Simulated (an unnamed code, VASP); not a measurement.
Two plane-wave programs on AlN

```xyz
8
Lattice="-1.6378 2.8368 0.0000 0.0000 0.0000 4.1006 4.9135 2.8368 0.0000" Properties=species:S:1:pos:R:3 pbc="T T T"
Al    0.0000    2.5112    3.0755
Al    1.6378    4.7280    3.0755
Al    1.6378    0.9456    1.0252
Al    3.2757    3.7824    1.0252
N     0.0000    1.8912    1.0252
N     1.6378    4.7280    1.0252
N     1.6378    0.9456    3.0755
N     3.2757    3.7824    3.0755
```

Alike in both runs: task single point; functional LDA; k mesh 8 × 6 × 4; occupations gaussian, width 0.05 eV; no spin polarisation.

```csv
,VASP,unnamed code
version,VASP 6.6.1,unnamed code
potentials or method,"VASP PAW LDA potentials, release 64 (Al, N)","scalar-relativistic, plane waves, PAW"
plane-wave cutoff (eV),520,420
valence electrons in the cell,32,32
```

```tsv
	VASP	unnamed code	unnamed code less VASP
gap on the k mesh at the Fermi level (eV)	3.11	3.12	+0.013
least direct gap on the mesh (eV)	3.11	3.12	+0.013
rms of the force components (eV/Å)	12.726	13.070	+0.3445
```

The unnamed code warns that its potentials were made for another functional, while VASP's fit it. LDA's correlation is that of Perdew and Zunger in VASP and of Perdew and Wang (1992) in the unnamed code. Atom by atom the forces differ by 0.346 eV/Å (rms over components).

Time and hardware:

|  | VASP | unnamed code |
| --- | --- | --- |
| wall time | not given | 12 s |
| run on | 1 core | 2 threads |
| processor | Intel Xeon Platinum 8375C (Ice Lake) | Arm Neoverse N1 |
| launch command | `mpirun -np 1 vasp_std > vasp.out` | `dft run input.yaml --threads 2 --pin off --max-ram 4096MiB --backend cpu --events-out ev --progress --plain --runs-dir out` |

Each run was timed once on a shared host, so it is rough. A run may also have computed things that aren't shown. The unnamed code was a development build.
